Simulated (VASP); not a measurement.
# B16P16H (a cell with a defect) in VASP: single point with PBE

Aim: the single point of B16P16H (a cell with a defect) with PBE.

Program: VASP 6.6.1. These are calculated values, not measurements. Logs are shortened: lines on timing, memory, paths and dates and some standing lists are left out, and cuts for length are marked.

## (1) The cell of the first run

The cell holds a defect, 33 atoms: a = 7.878 Å, b = 7.878 Å, c = 7.878 Å, α = 109.47°, β = 109.47°, γ = 109.47°.

## (2) Single point, PBE (with an interstitial atom, then relaxed in part)

INCAR

```
  ALGO = Normal
  EDIFF = 1E-7
  ENCUT = 520
  GGA = PE
  ISIF = 2
  ISMEAR = 0
  LASPH = T
  LCHARG = T
  LELF = T
  LREAL = Auto
  LVHAR = T
  LWAVE = F
  NBANDS = 86
  NELECT = 130.0
  NELM = 80
  PREC = Accurate
  SIGMA = 0.01
```

KPOINTS

```
Automatic mesh
0
Gamma
  2 2 2
  0.5 0.5 0.5
```

POSCAR

```
B16P16H
1.0
   -4.5481927936     -4.5481927936      4.5481927936
    4.5481927936      4.5481927936      4.5481927936
   -4.5481927936      4.5481927936     -4.5481927936
B P H
16 16 1
Direct
    0.2545294473      0.4999669007      0.2530595775
    0.5019763931      0.4999640688     -0.0003724431
    0.2545279615      0.7533906705     -0.0003714468
    0.7476799520      0.4999733027      0.7462138022
    0.5011064028      0.7499706050      0.7496322698
    0.2511058013     -0.0000331917      0.7496325814
    0.0011033008      0.4999686595      0.5005119072
    0.7511054974      0.7499651053      0.4996316100
    0.5002323940     -0.0009032757      0.4987565276
    0.2511034927      0.2499667794      0.4996307277
    0.0011125796      0.7533899963      0.2530519323
    0.7511096252     -0.0000306380      0.2496336688
    0.5011048319      0.2499689130      0.2496347631
    0.0011036089      0.0008423165     -0.0003707392
    0.7476867084      0.2465489828     -0.0003647096
    0.0011038423      0.2465435038      0.7462092556
    0.0011069199      0.2548270691     -0.0003660127
    0.2520163203      0.2497610180      0.7494259982
    0.0011042743      0.4999677001      0.7544985608
    0.4999875106      0.2490574622      0.4985169902
    0.2513033437      0.4999690179      0.5007556615
    0.0011075574      0.7501691398      0.5007487108
    0.7509050062      0.2497677356      0.2505503498
    0.5022202686      0.4999656210      0.2498316633
    0.2462583782      0.7451140218      0.2447788528
    0.0011064886      0.0010842729      0.2498297798
    0.7559588429      0.4999702687     -0.0003683225
    0.5022255558      0.7501717778     -0.0003684705
    0.2513047486      0.0010869870     -0.0003652456
    0.7509030286      0.7508848451      0.7494304077
    0.4999888702     -0.0011479452      0.7487163822
    0.7501879504     -0.0011539069      0.4985139566
    0.0011175047      0.4999634398     -0.0003819859
```

Potentials or basis: VASP PAW PBE potentials, release 64 (B, P, H).

The run is started by

```console
cat potpaw_PBE.64/B/POTCAR potpaw_PBE.64/P/POTCAR potpaw_PBE.64/H/POTCAR > POTCAR
mpirun -np 1 vasp_std > vasp.out
```

OUTCAR:

```text
EDIFF = 1E-7
   ENCUT = 520
   GGA = PE
   ISIF = 2
   ISMEAR = 0
   LASPH = T
   LREAL = Auto
   NELECT = 130.0
   NELM = 80
   PREC = Accurate

 ion  position               nearest neighbor table
   1  0.255  0.500  0.253-  24 1.96  21 1.96  17 1.98  25 1.98
   2  0.502  0.500  1.000-  18 1.97  24 1.97  28 1.97  27 2.00
   3  0.255  0.753  1.000-  29 1.96  28 1.96  19 1.98  25 1.98
   4  0.748  0.500  0.746-  30 1.96  20 1.96  27 1.98  19 1.98
   5  0.501  0.750  0.750-  28 1.97  30 1.97  31 1.97  21 1.97
   6  0.251  1.000  0.750-  18 1.97  22 1.97  31 1.97  29 1.97
[... 24 lines left out ...]
  31  0.500  0.999  0.749-  15 1.96   5 1.97   6 1.97   9 1.97
  32  0.750  0.999  0.499-  16 1.96   8 1.97  12 1.97   9 1.97
  33  0.001  0.500  1.000-

  LATTYP: Found a body centered cubic cell.
 ALAT       =     9.0963855872

  Lattice vectors:

 A1 = (  -4.5481927936,  -4.5481927936,   4.5481927936)
 A2 = (   4.5481927936,   4.5481927936,   4.5481927936)
 A3 = (  -4.5481927936,   4.5481927936,  -4.5481927936)

Analysis of symmetry for initial positions (statically):
=====================================================================
 Subroutine PRICEL returns:
 Original cell was already a primitive cell.

 Routine SETGRP: Setting up the symmetry group for a
 body centered cubic supercell.

 Subroutine GETGRP returns: Found  1 space group operations
 (whereof  1 operations were pure point group operations)
 out of a pool of 48 trial point group operations.

The static configuration has the point symmetry C_1 .

Analysis of symmetry for dynamics (positions and initial velocities):
=====================================================================
 Subroutine PRICEL returns:
 Original cell was already a primitive cell.

 Routine SETGRP: Setting up the symmetry group for a
 body centered cubic supercell.

 Subroutine GETGRP returns: Found  1 space group operations
 (whereof  1 operations were pure point group operations)
 out of a pool of 48 trial point group operations.

The dynamic configuration has the point symmetry C_1 .

 Subroutine INISYM returns: Found  1 space group operations
 (whereof  1 operations are pure point group operations),
 and found     1 'primitive' translations

----------------------------------------------------------------------------------------

                                     Primitive cell

  volume of cell :     376.3367

  direct lattice vectors                    reciprocal lattice vectors
    -4.548192794 -4.548192794  4.548192794    -0.109933774  0.000000000  0.109933774
     4.548192794  4.548192794  4.548192794     0.000000000  0.109933774  0.109933774
    -4.548192794  4.548192794 -4.548192794    -0.109933774  0.109933774  0.000000000

  length of vectors
     7.877701001  7.877701001  7.877701001     0.155469835  0.155469835  0.155469835

  position of ions in fractional coordinates (direct lattice)
     0.254529447  0.499966901  0.253059577
     0.501976393  0.499964069  0.999627557
     0.254527962  0.753390670  0.999628553
     0.747679952  0.499973303  0.746213802
     0.501106403  0.749970605  0.749632270
     0.251105801  0.999966808  0.749632581
[... 25 lines left out ...]
     0.750187950  0.998846093  0.498513957
     0.001117505  0.499963440  0.999618014

  ion indices of the primitive-cell ions
   primitive index   ion index
                 1           1
                 2           2
                 3           3
                 4           4
                 5           5
                 6           6
[... 25 lines left out ...]
                32          32
                33          33

----------------------------------------------------------------------------------------

 KPOINTS: Automatic mesh

Automatic generation of k-mesh.
 Grid dimensions read from file:
 generate k-points for:    2    2    2

 Generating k-lattice:

  Cartesian coordinates                     Fractional coordinates (reciprocal lattice)
    -0.054966887  0.000000000  0.054966887     0.500000000  0.000000000  0.000000000
     0.000000000  0.054966887  0.054966887     0.000000000  0.500000000  0.000000000
    -0.054966887  0.054966887  0.000000000     0.000000000  0.000000000  0.500000000

  Length of vectors
     0.077734917  0.077734917  0.077734917

  Shift w.r.t. Gamma in fractional coordinates (k-lattice)
     0.500000000  0.500000000  0.500000000

 Subroutine IBZKPT returns following result:
 ===========================================

 Found      4 irreducible k-points:

 Following reciprocal coordinates:
            Coordinates               Weight
  0.250000  0.250000  0.250000      2.000000
 -0.250000  0.250000  0.250000      2.000000
  0.250000 -0.250000  0.250000      2.000000
  0.250000  0.250000 -0.250000      2.000000
   k-points           NKPTS =      4   k-points in BZ     NKDIM =      4   number of bands    NBANDS=     86
   number of dos      NEDOS =    301   number of ions     NIONS =     33
   total plane-waves  NPLWV = 216000
   dimension x,y,z NGX =    60 NGY =   60 NGZ =   60
   dimension x,y,z NGXF=   120 NGYF=  120 NGZF=  120
   ions per type =              16  16   1
   NGX,Y,Z   is equivalent  to a cutoff of  12.66, 12.66, 12.66 a.u.
   NGXF,Y,Z  is equivalent  to a cutoff of  25.32, 25.32, 25.32 a.u.
 SYSTEM =  unknown system
   PREC   = accura    normal or accurate (medium, high low for compatibility)
   ISTART =      0    job   : 0-new  1-cont  2-samecut
   ICHARG =      2    charge: 1-file 2-atom 10-const
   ISPIN  =      1    spin polarized calculation?
   LNONCOLLINEAR =      F non collinear calculations
   LSORBIT =      F    spin-orbit coupling
   LASPH  =      T    aspherical Exc in radial PAW
   ENCUT  =  520.0 eV  38.22 Ry    6.18 a.u.  14.65 14.65 14.65*2*pi/ulx,y,z
   NELM   =     80;   NELMIN=  2; NELMDL= -5     # of ELM steps
   EDIFF  = 0.1E-06   stopping-criterion for ELM
   LREAL  =      T    real-space projection
   EDIFFG = 0.1E-05   stopping-criterion for IOM
   NSW    =      0    number of steps for IOM
   IBRION =     -1    ionic relax: 0-MD 1-quasi-New 2-CG
   NFREE  =      0    steps in history (QN), initial steepest desc. (CG)
   ISIF   =      2    stress and relaxation
   ISYM   =      2    0-nonsym 1-usesym 2-fastsym
   POTIM  = 0.5000    time-step for ionic-motion
   TEBEG  =    0.0;   TEEND  =   0.0 temperature during run
   PSTRESS=    0.0 pullay stress
   NELECT =     130.0000    total number of electrons
   NUPDOWN=      -1.0000    fix difference up-down
   EMIN   =  10.00;   EMAX   =-10.00  energy-range for DOS
   EFERMI =   0.00;   METHOD = LEGACY
   ISMEAR =     0;   SIGMA  =   0.01  broadening in eV -4-tet -1-fermi 0-gaus
   EFERMI_NEDOS =   21; number of points for ismear=-14 and -15
   IALGO  =     38    algorithm
   IMIX   =      4    mixing-type and parameters
     AMIX     =   0.40;   BMIX     =  1.00
     AMIX_MAG =   1.60;   BMIX_MAG =  1.00
  volume/ion in A,a.u.               =      11.40        76.96
  Fermi-wavevector in a.u.,A,eV,Ry     =   1.148675  2.170681 17.952258  1.319454
  Thomas-Fermi vector in A             =   2.285349
   LORBIT       =      0    0 simple, 1 ext, 2 COOP (PROOUT), +10 PAW based schemes
   GGA     = PE    functional components
   LHFCALC =     F    Hartree Fock is set to
   AEXX    =    0.0000 exact exchange contribution
   IVDW    =     0    specifies the selected vdW correction
   LEPSILON=     F    determine dielectric tensor
   LRPA    =     F    only Hartree local field effects (RPA)
 non-spin polarized calculation
 Gauss-broadening in eV      SIGMA  =   0.01
  energy-cutoff  :      520.00
  volume of cell :      376.34
 maximum number of plane-waves:     10168
 NGX is ok and might be reduce to    60

 number of electron     130.0000005 magnetization

 Free energy of the ion-electron system (eV)
  ---------------------------------------------------
  ext. energy  EPLUGINS =         0.00000000
  ---------------------------------------------------
  free energy    TOTEN  =      -199.85874303 eV

  energy without entropy =     -199.85874303  energy(sigma->0) =     -199.85874303

 E-fermi :   7.7177     XC(G=0): -10.9513

 val. band max:        7.6187849784   @ k =   0.2500   0.2500  -0.2500
 cond. band min:       8.9614114218   @ k =   0.2500   0.2500  -0.2500
 fundamental gap:      1.3426264434
 Fermi energy:         7.7176577535

 k-point     1 :       0.2500    0.2500    0.2500
  band No.  band energies     occupation
      1      -7.1226      2.00000
      2      -6.9666      2.00000
      3      -6.9666      2.00000
      4      -6.9665      2.00000
      5      -4.6435      2.00000
      6      -4.4106      2.00000
[... 69 lines left out ...]
     76       9.9462      0.00000
     77      11.1496      0.00000

 k-point     2 :      -0.2500    0.2500    0.2500
  band No.  band energies     occupation
      1      -7.7366      2.00000
      2      -6.4303      2.00000
      3      -6.2874      2.00000
      4      -6.2062      2.00000
      5      -6.2062      2.00000
      6      -5.1926      2.00000
[... 69 lines left out ...]
     76      11.0652      0.00000
     77      11.3240      0.00000

 k-point     3 :       0.2500   -0.2500    0.2500
  band No.  band energies     occupation
      1      -7.7366      2.00000
      2      -6.4303      2.00000
      3      -6.2874      2.00000
      4      -6.2063      2.00000
      5      -6.2062      2.00000
      6      -5.1926      2.00000
[... 69 lines left out ...]
     76      11.0653      0.00000
     77      11.3240      0.00000

 k-point     4 :       0.2500    0.2500   -0.2500
  band No.  band energies     occupation
      1      -7.7366      2.00000
      2      -6.4303      2.00000
      3      -6.2874      2.00000
      4      -6.2063      2.00000
      5      -6.2062      2.00000
      6      -5.1926      2.00000
[... 69 lines left out ...]
     76      11.0653      0.00000
     77      11.3240      0.00000
 [bands above 77 left out]

------------------------ aborting loop because EDIFF is reached ----------------------------------------

  FORCE on cell =-STRESS in cart. coord.  units (eV):
  Direction    XX          YY          ZZ          XY          YZ          ZX
  --------------------------------------------------------------------------------------
  -------------------------------------------------------------------------------------
  Total       12.0968191     12.0986949     12.0976040      0.0067367     -0.0093102     -0.0069692
  in kB       51.4997572     51.5077428     51.5030986      0.0286800     -0.0396363     -0.0296701
  external PRESSURE =      51.5035329 kB  Pullay stress =       0.0000000 kB

 VOLUME and BASIS-vectors are now :
 -----------------------------------------------------------------------------
  energy-cutoff  :      520.00
  volume of cell :      376.34
      direct lattice vectors                 reciprocal lattice vectors
    -4.548192794 -4.548192794  4.548192794    -0.109933774  0.000000000  0.109933774
     4.548192794  4.548192794  4.548192794     0.000000000  0.109933774  0.109933774
    -4.548192794  4.548192794 -4.548192794    -0.109933774  0.109933774  0.000000000

 POSITION                                       TOTAL-FORCE (eV/Angst)
 -----------------------------------------------------------------------------------
     -0.03467      2.26726      2.28063         0.003736      0.000142     -0.000066
     -4.55565      4.53735      0.01052         0.001988      0.002139     -0.001566
     -2.27758      6.81543      0.03770         0.000171      0.000991     -0.003429
     -4.52054      2.26731      2.28064        -0.002583      0.000312     -0.000779
     -2.27759      4.54135      2.28067         0.001581      0.002108     -0.002293
     -0.00351      6.81544      2.28065         0.001599      0.002278     -0.002200
[... 25 lines left out ...]
     -1.13639      3.39828      5.68761        -0.000729     -0.004317      0.001773
     -2.27761      6.81530     -2.26744         0.000414      0.000442     -0.000400
 -----------------------------------------------------------------------------------
    total drift:                               -0.014957     -0.009837      0.010612

  FREE ENERGIE OF THE ION-ELECTRON SYSTEM (eV)
  ---------------------------------------------------
  free  energy   TOTEN  =      -199.8587430346 eV

  energy  without entropy=     -199.8587430346  energy(sigma->0) =     -199.85874303
```

It took 2.2 min on 1 thread of Intel Xeon 6975P-C (Granite Rapids), shared host; peak memory 0.5 GiB.

What came out:

```
Free energy   : -199.8587 eV
Largest force : 0.007 eV/Å
```

Forces on the atoms (eV/Å):
```
B    0.004  0.000  0.000
B    0.002  0.002 -0.002
B    0.000  0.001 -0.003
B   -0.003  0.000 -0.001
B    0.002  0.002 -0.002
B    0.002  0.002 -0.002
B    0.004  0.001 -0.001
B    0.002  0.002 -0.002
B   -0.001  0.004  0.000
B    0.002  0.002 -0.002
B    0.001 -0.002 -0.002
B    0.002  0.002 -0.002
B    0.002  0.002 -0.002
B    0.000  0.000 -0.004
B    0.001  0.001  0.002
B    0.001  0.003 -0.001
P    0.003  0.003  0.004
P   -0.001 -0.003  0.001
P   -0.003  0.003 -0.003
P    0.002 -0.004  0.002
P   -0.007 -0.002  0.002
P   -0.006  0.000  0.001
P   -0.006 -0.003 -0.001
P   -0.001 -0.001  0.001
P    0.003 -0.004 -0.004
P   -0.001  0.001  0.005
P   -0.003 -0.003  0.003
P   -0.001  0.000  0.003
P   -0.001 -0.001  0.005
P    0.003 -0.002  0.004
P   -0.001 -0.004 -0.001
P   -0.001 -0.004  0.002
H    0.000  0.000  0.000
```

Caveat: the cell carries a net charge on a neutralising background, which shifts energy and pressure; the cell differs from its parent crystal (with an interstitial atom, then relaxed in part); the cell is charged against a uniform background, so pressure and absolute levels hang on convention.
